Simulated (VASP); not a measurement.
A run of VASP 6.6.1 is set up as follows.

The input POSCAR:

```
SnO
1.0
    3.1319300000      0.0000000000      0.0000000000
    0.0000000000      3.1319300000      0.0000000000
    0.0000000000      0.0000000000      3.1319300000
Sn O
1 1
Direct
    0.0000000000      0.0000000000      0.0000000000
    0.5000000000      0.5000000000      0.5000000000
```

Contents of INCAR.step1:

```
PREC = Accurate
ENCUT = 520
EDIFF = 1E-5
ISMEAR = -1
SIGMA = 0.05
LREAL = False
LASPH = True
NELM = 80
ALGO = Normal
ISIF = 2
LWAVE = True
LCHARG = False
GGA = PE
NBANDS = 17
```

File INCAR.step2:

```
PREC = Accurate
ENCUT = 520
EDIFF = 1E-6
ISMEAR = -1
SIGMA = 0.05
LREAL = False
LASPH = True
NELM = 80
ALGO = Normal
ISIF = 2
LWAVE = False
LCHARG = False
GGA = PE
LHFCALC = True
AEXX = 0.5
HFSCREEN = 0.2
PRECFOCK = Normal
ISTART = 1
NBANDS = 17
```

KPOINTS

```
Automatic mesh
0
Gamma
  5 5 5
```

Potentials or basis: VASP PAW PBE potentials, release 64 (Sn_d, O).

Run with:

```sh
$ cat potpaw_PBE.64/Sn_d/POTCAR potpaw_PBE.64/O/POTCAR > POTCAR
$ cp INCAR.step1 INCAR
$ mpirun -np 1 vasp_std > vasp.out
$ cp INCAR.step2 INCAR
$ mpirun -np 1 vasp_std > vasp.out
```

(1) Predict the band gap on the k mesh.

(2) What does it give for the pressure?

Results:

(1) 2.72 eV (least direct gap 3.20 eV).

(2) -7.1 GPa.

Caveat: the cell stands under tension; the PAW data sets were made with another functional, which shifts forces and pressure a little; spin-orbit coupling is left out, which moves the levels of the heavy elements; an odd mesh through Γ misses points on the zone boundary, where band edges can lie.

Timing: the VASP run behind this (2 atoms in its input) took 5.5 min (wall time) on one MPI rank of Intel Xeon 6975P-C (Granite Rapids). The host was shared with other jobs.
